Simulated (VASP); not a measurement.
# Ta8AlN8 (a cell with a defect) in VASP: single point with PBEsol

Aim: the single point of Ta8AlN8 (a cell with a defect) with PBEsol.

All numbers are computed with VASP 6.6.1; they aren't measurements. Logs are shortened: lines on timing, memory, paths and dates and some standing lists are left out, and cuts for length are marked.

### Step 1. The cell of the first run

The cell holds a defect, 17 atoms: a = 6.245 Å, b = 6.245 Å, c = 6.245 Å, α = 60.00°, β = 60.00°, γ = 60.00°.

### Step 2. Single point, PBEsol

File INCAR:

```
SYSTEM = Ta8AlN8
  PREC = Accurate
  ENCUT = 520
  EDIFF = 1E-6
  ISMEAR = 1
  SIGMA = 0.1
  LREAL = .FALSE.
  LASPH = .TRUE.
  NELM = 120
  ALGO = Normal
  ISIF = 2
  LWAVE = .FALSE.
  LCHARG = .FALSE.
  GGA = PS
  NBANDS = 80
  GGA_COMPAT = .FALSE.
```

File KPOINTS:

```
regular mesh
0
G
  4 4 4
  0 0 0
```

File POSCAR:

```
Ta8AlN8
1.0
    0.0000000000      4.4157308800      4.4157308800
    4.4157308800      0.0000000000      4.4157308800
    4.4157308800      4.4157308800      0.0000000000
Ta N Al
8 8 1
Direct
    0.2249026700      0.1360423800      0.1653629000
    0.2555284000      0.3535842800      0.7180581600
    0.2649347700      0.6993063200      0.2457506400
    0.2595063700      0.7670210900      0.7379897000
    0.7384241600      0.2635806600      0.2447659100
    0.7184406300      0.2450213800      0.8085517200
    0.7292630500      0.7964782900      0.2763097300
    0.8037053800      0.7508672400      0.7317469400
    0.0116546400      0.0001771700     -0.0013850600
   -0.0429772000      0.0569759000      0.5319519300
   -0.0159460800      0.5312912600      0.0206325500
   -0.0392234600      0.5009277600      0.5178060600
    0.5689547600     -0.0761241300      0.0010569900
    0.5114817700      0.0084013600      0.5696634500
    0.5343593200      0.5477415100     -0.0491504100
    0.5426998300      0.5123036000      0.4868715300
    0.2794301500      0.2523919700      0.3996515200
```

Potentials or basis: VASP PAW PBE potentials, release 64 (Ta_pv, N, Al).

On the command line:

```
> cat potpaw_PBE.64/Ta_pv/POTCAR potpaw_PBE.64/N/POTCAR potpaw_PBE.64/Al/POTCAR > POTCAR
> mpirun -np 1 vasp_std > vasp.out
```

OUTCAR:

```text
SYSTEM = Ta8AlN8
   PREC = Accurate
   ENCUT = 520
   EDIFF = 1E-6
   ISMEAR = 1
   LREAL = .FALSE.
   LASPH = .TRUE.
   NELM = 120
   ISIF = 2
   GGA = PS

 ion  position               nearest neighbor table
   1  0.225  0.136  0.165-  13 1.93  10 2.04  11 2.14  17 2.14   2 2.37   3 2.41   5 2.56   9 2.64
                             6 2.94   7 2.99   4 3.19   4 3.53
   2  0.256  0.354  0.718-  16 2.01  11 2.17  14 2.27  17 2.29  12 2.29   1 2.37   3 2.64   4 2.66
                             9 2.66   8 2.66   6 2.90   5 3.03   5 3.30   6 3.47   4 3.59   8 3.60
   3  0.265  0.699  0.246-  15 2.04   9 2.23  12 2.25  16 2.34  13 2.35   1 2.41  17 2.42   2 2.64
                             5 2.85   8 2.99   4 3.00   7 3.01   4 3.29   8 3.31   7 3.35   5 3.41
   4  0.260  0.767  0.738-  15 2.17   9 2.18  14 2.23  16 2.24  11 2.27  10 2.28   2 2.66  17 2.72
                             7 2.92   8 2.92   3 3.00   6 3.09   1 3.19   6 3.20   3 3.29   8 3.33
   5  0.738  0.264  0.245-  16 2.19  14 2.19  15 2.23   9 2.25  10 2.26  11 2.28  17 2.55   1 2.56
                             3 2.85   6 2.85   7 2.85   2 3.03   8 3.14   8 3.14   2 3.30   7 3.40
   6  0.718  0.245  0.809-  15 2.04  10 2.07   9 2.16  13 2.16  12 2.22  16 2.25   5 2.85   7 2.87
                             2 2.90   1 2.94   4 3.09   8 3.10  17 3.15   4 3.20   8 3.23  17 3.33
   7  0.729  0.796  0.276-  13 2.04  16 2.11  12 2.12   9 2.17  14 2.26  11 2.30   5 2.85   6 2.87
                             4 2.92  17 2.94   8 2.96   1 2.99   3 3.01   8 3.33   4 3.34   3 3.35
   8  0.804  0.751  0.732-  13 1.98  14 2.06  10 2.09  15 2.10  11 2.10  12 2.10   2 2.66   4 2.92
                             7 2.96   3 2.99   6 3.10   5 3.14   5 3.14   6 3.23   3 3.31   4 3.33
   9  0.012  0.000  0.999-   6 2.16   7 2.17   4 2.18   3 2.23   5 2.25   1 2.64   2 2.66
  10  0.957  0.057  0.532-   1 2.04   6 2.07   8 2.09   5 2.26   4 2.28  17 2.45
  11  0.984  0.531  0.021-   8 2.10   1 2.14   2 2.17   4 2.27   5 2.28   7 2.30
  12  0.961  0.501  0.518-  17 1.87   8 2.10   7 2.12   6 2.22   3 2.25   2 2.29
  13  0.569  0.924  0.001-   1 1.93   8 1.98   7 2.04   6 2.16   3 2.35
  14  0.511  0.008  0.570-  17 1.81   8 2.06   5 2.19   4 2.23   7 2.26   2 2.27
  15  0.534  0.548  0.951-   6 2.04   3 2.04   8 2.10   4 2.17   5 2.23
  16  0.543  0.512  0.487-   2 2.01   7 2.11   5 2.19   4 2.24   6 2.25   3 2.34
  17  0.279  0.252  0.400-  14 1.81  12 1.87   1 2.14   2 2.29   3 2.42  10 2.45   5 2.55   4 2.72
                             7 2.94   6 3.15   6 3.33

  LATTYP: Found a face centered cubic cell.
 ALAT       =     8.8314617600

  Lattice vectors:

 A1 = (   0.0000000000,   4.4157308800,   4.4157308800)
 A2 = (   4.4157308800,   0.0000000000,   4.4157308800)
 A3 = (   4.4157308800,   4.4157308800,   0.0000000000)

Analysis of symmetry for initial positions (statically):
=====================================================================
 Subroutine PRICEL returns:
 Original cell was already a primitive cell.

 Routine SETGRP: Setting up the symmetry group for a
 face centered cubic supercell.

 Subroutine GETGRP returns: Found  1 space group operations
[... 164 lines left out ...]
   IALGO  =     38    algorithm
   IMIX   =      4    mixing-type and parameters
     AMIX     =   0.40;   BMIX     =  1.00
     AMIX_MAG =   1.60;   BMIX_MAG =  1.00
  volume/ion in A,a.u.               =      10.13        68.36
  Fermi-wavevector in a.u.,A,eV,Ry     =   1.494466  2.824131 30.387636  2.233428
  Thomas-Fermi vector in A             =   2.606735
   LORBIT       =      0    0 simple, 1 ext, 2 COOP (PROOUT), +10 PAW based schemes
   GGA     = PS    functional components
   LHFCALC =     F    Hartree Fock is set to
   AEXX    =    0.0000 exact exchange contribution
   IVDW    =     0    specifies the selected vdW correction
   LEPSILON=     F    determine dielectric tensor
   LRPA    =     F    only Hartree local field effects (RPA)
 non-spin polarized calculation
 Methfessel and Paxton  Order N= 1 SIGMA  =   0.10
  energy-cutoff  :      520.00
  volume of cell :      172.20
 maximum number of plane-waves:      4656
 NGX is ok and might be reduce to    48

 number of electron     131.0000004 magnetization

 Free energy of the ion-electron system (eV)
  ---------------------------------------------------
  ext. energy  EPLUGINS =         0.00000000
  ---------------------------------------------------
  free energy    TOTEN  =      -178.26835490 eV

  energy without entropy =     -178.27037075  energy(sigma->0) =     -178.26902685

 E-fermi :   9.2408     XC(G=0): -13.6916

 val. band max:        9.2226082842   @ k =   0.0000   0.5000   0.5000
 cond. band min:       9.2450662266   @ k =   0.0000  -0.2500   0.2500
 fundamental gap:      0.0224579424
 Fermi energy:         9.2408448063

 k-point     1 :       0.0000    0.0000    0.0000
  band No.  band energies     occupation
      1     -26.7547      2.00000
      2     -26.6995      2.00000
      3     -26.6310      2.00000
      4     -26.5831      2.00000
      5     -26.5360      2.00000
      6     -26.4457      2.00000
[... 1909 lines left out ...]
     76      11.9070      0.00000
     77      12.1580      0.00000

 [... further k-points ...]

 [bands above 77 left out]

------------------------ aborting loop because EDIFF is reached ----------------------------------------

  FORCE on cell =-STRESS in cart. coord.  units (eV):
  Direction    XX          YY          ZZ          XY          YZ          ZX
  --------------------------------------------------------------------------------------
  -------------------------------------------------------------------------------------
  Total       54.7579932     43.4748417     39.2664990      8.3544361      4.6837826      6.0663392
  in kB      509.4719982    404.4928085    365.3381093     77.7302273     43.5782239     56.4416217
  external PRESSURE =     426.4343053 kB  Pullay stress =       0.0000000 kB

 VOLUME and BASIS-vectors are now :
 -----------------------------------------------------------------------------
  energy-cutoff  :      520.00
  volume of cell :      172.20
      direct lattice vectors                 reciprocal lattice vectors
     0.000000000  4.415730880  4.415730880    -0.113231538  0.113231538  0.113231538
     4.415730880  0.000000000  4.415730880     0.113231538 -0.113231538  0.113231538
     4.415730880  4.415730880  0.000000000     0.113231538  0.113231538 -0.113231538

 POSITION                                       TOTAL-FORCE (eV/Angst)
 -----------------------------------------------------------------------------------
      1.33092      1.72331      1.59384        -0.079196     -0.067235     -0.089347
      4.73208      4.29910      2.68968         0.046408     -0.021582      0.062604
      4.17312      2.25505      4.25783        -0.046302     -0.020062      0.024185
      6.64572      4.40467      4.53287         0.023187      0.052503     -0.023476
      2.24472      4.34150      4.42458         0.026271     -0.012940      0.031863
      4.65230      6.74279      4.25439        -0.042561      0.023344     -0.038667
[... 9 lines left out ...]
      4.41209      4.54631      4.65861         0.017194     -0.033954     -0.047989
      2.87925      2.99864      2.34838        -0.015517     -0.060642     -0.033017
 -----------------------------------------------------------------------------------
    total drift:                               -0.000842     -0.000151     -0.000496

  FREE ENERGIE OF THE ION-ELECTRON SYSTEM (eV)
  ---------------------------------------------------
  free  energy   TOTEN  =      -178.2683549004 eV

  energy  without entropy=     -178.2703707543  energy(sigma->0) =     -178.26902685
```

OSZICAR:

```text
N       E                     dE             d eps       ncg     rms          rms(c)
DAV:   1     0.138650249370E+04    0.13865E+04   -0.70643E+04  5760   0.174E+03
DAV:   2    -0.718929964923E+02   -0.14584E+04   -0.14046E+04  6312   0.526E+02
DAV:   3    -0.197255772674E+03   -0.12536E+03   -0.12219E+03  6936   0.141E+02
DAV:   4    -0.200959624924E+03   -0.37039E+01   -0.36547E+01  6952   0.233E+01
DAV:   5    -0.201050106085E+03   -0.90481E-01   -0.90200E-01  6976   0.322E+00    0.785E+01
DAV:   6    -0.179414357904E+03    0.21636E+02   -0.13350E+02  7240   0.460E+01    0.374E+01
DAV:   7    -0.178827688198E+03    0.58667E+00   -0.16752E+01  6944   0.165E+01    0.205E+01
DAV:   8    -0.178513215569E+03    0.31447E+00   -0.55482E+00  6952   0.135E+01    0.661E+00
DAV:   9    -0.178276410189E+03    0.23681E+00   -0.97485E-01  6920   0.505E+00    0.110E+00
DAV:  10    -0.178269141793E+03    0.72684E-02   -0.12555E-01  7024   0.151E+00    0.509E-01
DAV:  11    -0.178268708510E+03    0.43328E-03   -0.14873E-02  7056   0.639E-01    0.297E-01
DAV:  12    -0.178268368416E+03    0.34009E-03   -0.27350E-03  7120   0.296E-01    0.155E-01
DAV:  13    -0.178268360142E+03    0.82743E-05   -0.73450E-04  7048   0.141E-01    0.595E-02
DAV:  14    -0.178268358789E+03    0.13521E-05   -0.12427E-04  7024   0.602E-02    0.260E-02
DAV:  15    -0.178268355790E+03    0.29995E-05   -0.32144E-05  6984   0.280E-02    0.135E-02
DAV:  16    -0.178268354900E+03    0.88949E-06   -0.67742E-06  5816   0.134E-02
   1 F= -.17826835E+03 E0= -.17826903E+03  d E =0.201585E-02
```

stdout:

```text
POSCAR found type information on POSCAR TaN Al
 POSCAR found :  3 types and      17 ions
 scaLAPACK will be used
 -----------------------------------------------------------------------------
|                                                                             |
|                                                                             |
|     You have a (more or less) 'large supercell' and for larger cells it     |
|     might be more efficient to use real-space projection operators.         |
|     Therefore, try LREAL= Auto in the INCAR file.                           |
|     Mind: For very accurate calculation, you might also keep the            |
|     reciprocal projection scheme (i.e. LREAL=.FALSE.).                      |
|                                                                             |
 -----------------------------------------------------------------------------

 -----------------------------------------------------------------------------
|                                                                             |
|                                                                             |
|     You enforced a specific xc type in the INCAR file but a different       |
|     I HOPE YOU KNOW WHAT YOU ARE DOING!                                     |
|                                                                             |
 -----------------------------------------------------------------------------

 LDA part: xc-table for (Slater+PW92), standard interpolation
 POSCAR, INCAR and KPOINTS ok, starting setup
 FFT: planning ... GRIDC
 FFT: planning ... GRID_SOFT
 FFT: planning ... GRID
 WAVECAR not read
 entering main loop
```

Run time: 21 min. Hardware: 1 thread of Intel Xeon 8259CL, shared host; peak memory 0.55 GiB.

What came out:

| Quantity | Value |
| --- | --- |
| Free energy | -178.2684 eV |
| Pressure | 42.6 GPa |
| Largest force | 0.137 eV/Å |
| Band gap on the k mesh | zero (an odd number of electrons rules out a gap without spin polarisation) |

Forces on the atoms (eV/Å):
```
Ta  -0.079 -0.067 -0.089
Ta   0.046 -0.022  0.063
Ta  -0.046 -0.020  0.024
Ta   0.023  0.053 -0.023
Ta   0.026 -0.013  0.032
Ta  -0.043  0.023 -0.039
Ta   0.011 -0.007  0.008
Ta  -0.001  0.015  0.016
N    0.049  0.032 -0.054
N   -0.009  0.008  0.067
N   -0.077 -0.001  0.008
N    0.086  0.026  0.047
N    0.038  0.016  0.018
N   -0.050  0.017  0.015
N    0.022  0.034 -0.012
N    0.017 -0.034 -0.048
Al  -0.016 -0.061 -0.033
```

Stress tensor (GPa, compression positive):
```
50.95  7.77  5.64
 7.77 40.45  4.36
 5.64  4.36 36.53
```

Levels at points of the mesh, in eV from the Fermi level:
```tsv
k point	band 63	band 64	band 65	band 66	band 67	band 68
(0.00, 0.00, 0.00)	-1.00	-0.16	0.03	0.45	0.57	1.08
(0.50, 0.00, 0.00)	-1.33	-1.06	-0.56	-0.25	0.09	0.41
(0.00, 0.50, 0.00)	-1.11	-1.05	-0.91	-0.48	0.22	0.80
(0.00, 0.00, 0.50)	-1.32	-0.91	-0.46	-0.14	0.50	0.69
(0.50, 0.50, 0.50)	-1.24	-0.92	-0.87	-0.31	-0.21	0.48
(0.50, 0.50, 0.00)	-0.90	-0.61	-0.25	0.03	0.44	0.87
(0.00, 0.50, 0.50)	-0.96	-0.52	-0.25	-0.02	0.23	0.67
(0.50, 0.00, 0.50)	-0.70	-0.19	-0.05	0.11	0.62	0.79
```

Caveat: the PAW data sets were made with another functional, which shifts forces and pressure a little; spin-orbit coupling is left out, which moves the levels of the heavy elements; an odd number of electrons without spin polarisation forces a metal; a magnetic or distorted state may lie lower.

The gap in the log of VASP goes by the Fermi energy; the results here count the filled bands.